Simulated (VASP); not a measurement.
Write the native input for VASP 6.6.1 that does the following.

```
Task                   : single point
Functional             : PBE
Dispersion             : D3(BJ)
Potentials or basis    : VASP PAW PBE potentials, release 64 (In_d, As)
Cutoff                 : 400 eV
k mesh                 : 9 × 9 × 1
Occupations            : gaussian, width 0.01 eV
Spin                   : no spin polarisation
Dipole correction      : yes
Further INCAR settings : ALGO = Normal; EDIFF = 1e-06; NBANDS = 16; NELMDL = -8
```

The structure of InAs lies in POSCAR:

```
InAs
1.0
    4.3420000000      0.0000000000      0.0000000000
   -2.1710000000      3.7602823032      0.0000000000
    0.0000000000      0.0000000000     28.0000000000
In As
1 1
Direct
    0.3333333333      0.6666666667      0.5025535714
    0.6666666667      0.3333333333      0.4974464286
```

These files were run (other wordings do the same):

INCAR

```
PREC = Accurate
ENCUT = 400
EDIFF = 1E-6
ISMEAR = 0
SIGMA = 0.01
LREAL = False
LASPH = True
NELM = 120
ALGO = Normal
ISIF = 2
LWAVE = False
LCHARG = False
LDIPOL = True
IDIPOL = 3
DIPOL = 0.5 0.5 0.500
GGA = PE
IVDW = 12
NBANDS = 16
GGA_COMPAT = False
NELMDL = -8
```

KPOINTS

```
regular mesh
0
Gamma
  9 9 1
```

Potentials or basis: VASP PAW PBE potentials, release 64 (In_d, As).

Run with:

```console
$ cat potpaw_PBE.64/In_d/POTCAR potpaw_PBE.64/As/POTCAR > POTCAR
$ mpirun -np 1 vasp_std > vasp.out
```

It gave:

```json
{
 "Largest force": "0.212 eV/Å",
 "Band gap on the k mesh": "zero (bands 9 and 10 overlap by 0.18 eV)",
 "Dispersion energy per atom": "-0.134 eV"
}
```

Caveat: spin-orbit coupling is left out, which moves the levels of the heavy elements.

It took 62 s on 1 thread of Intel(R) Xeon(R) 6975P-C (Granite Rapids), on a shared host, peak memory 0.42 GiB.
